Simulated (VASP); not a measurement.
A run of VASP 6.6.1 is set up as follows.

File INCAR:

```
SYSTEM = Zr
  ALGO = Normal
  EDIFF = 1E-7
  EDIFFG = -0.01
  ENCUT = 500
  GGA = RP
  GGA_COMPAT = .False.
  IBRION = 2
  ISIF = 3
  ISMEAR = -1
  LASPH = .True.
  LCHARG = .False.
  LREAL = .False.
  LWAVE = .False.
  NELM = 120
  NELMIN = 4
  NSW = 80
  PREC = Accurate
  SIGMA = 0.1
```

KPOINTS

```
k-points
0
Gamma
  9 9 9
  0 0 0
```

The input POSCAR:

```
Zr
1.0
    0.0000000000      3.1558057739      3.1558057739
    3.1558057739      0.0000000000      3.1558057739
    3.1558057739      3.1558057739      0.0000000000
Zr
2
Direct
    0.1250000000      0.1250000000      0.1250000000
    0.8750000000      0.8750000000      0.8750000000
```

Potentials or basis: VASP PAW PBE potentials, release 64 (Zr_sv).

Run with:

```bash
$ cat potpaw_PBE.64/Zr_sv/POTCAR > POTCAR
$ mpirun -np 1 vasp_std > vasp.out
```

Question: Predict the space group after relaxing (to 0.1 Å).

Answer: Fd-3m (No. 227).

Question: What does it give for the band gap on the k mesh?

Answer: Zero (bands 12 and 13 overlap by 0.14 eV).

Question: Estimate the relaxed volume.

Answer: 32.42 Å³/atom.

Question: Estimate the relaxed cell.

Answer: a = 4.510 Å, b = 4.510 Å, c = 4.510 Å, α = 60.00°, β = 60.00°, γ = 60.00°.

The path:
```csv
step,energy change (eV),largest force (eV/Å),pressure (GPa),volume (Å³)
1,0.0000,0.0000,1.01,62.86
2,-0.0061,0.0000,0.08,64.68
3,-0.0061,0.0000,0.00,64.85
```

Caveat: the PAW data sets were made with another functional, which shifts forces and pressure a little.

Time and hardware: the RPBE cell relaxation behind this (2 atoms in its input) needed 69 s of wall time on one MPI rank of Intel Xeon 8481C. The host was shared, so the time is rough.
